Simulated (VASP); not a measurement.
Nb6Fe16Si7, 29 atoms in the cell. The structure is cubic, space group Fm-3m (No. 225). Conventional cell: a = 11.152 Å, b = 11.152 Å, c = 11.152 Å, α = 90.00°, β = 90.00°, γ = 90.00°. Nb (site symmetry 4mm) has 8 Fe at 2.70 to 2.77 Å and 5 Si at 2.83 to 3.27 Å and 4 Nb at 3.27 Å within 3.6 Å. Within 3.1 Å of Fe (site symmetry 3m) lie 4 Si at 2.32 to 2.45 Å and 6 Fe at 2.44 to 2.68 Å and 3 Nb at 2.70 Å. Within 3.0 Å of Fe (site symmetry 3m) lie 3 Si at 2.28 Å and 6 Fe at 2.39 to 2.44 Å and 3 Nb at 2.77 Å. Within 3.0 Å of Si (site symmetry mmm) lie 8 Fe at 2.28 to 2.45 Å and 4 Nb at 2.83 Å. Within 3.1 Å of Si (site symmetry m-3m) lie 8 Fe at 2.32 Å. 

* Program: VASP 6.6.1
* Task: single point
* Functional: PBE
* Potentials or basis: VASP PAW PBE potentials, release 64 (Nb_sv, Fe, Si)
* Cutoff: 520 eV
* k mesh: 4 × 4 × 4
* Occupations: gaussian, width 0.1 eV
* Spin: no spin polarisation
* Dipole correction: no
* Further INCAR settings: LREAL = Auto; ALGO = Fast; EDIFF = 1e-06; NBANDS = 137

Potentials or basis: VASP PAW PBE potentials, release 64 (Nb_sv, Fe, Si).

Run with:

```console
$ cat potpaw_PBE.64/Nb_sv/POTCAR potpaw_PBE.64/Fe/POTCAR potpaw_PBE.64/Si/POTCAR > POTCAR
$ mpirun -np 1 vasp_std > vasp.out
```

Hardware: 1 thread of Intel(R) Xeon(R) Platinum 8488C (Sapphire Rapids), with other jobs on the host.

Problem. How long does it take, and how much memory?

Solution. Wall time 46 min on 1 thread of Intel(R) Xeon(R) Platinum 8488C (Sapphire Rapids) (shared host), peak memory 0.68 GiB. Counts: scf iterations 40, k points 8.
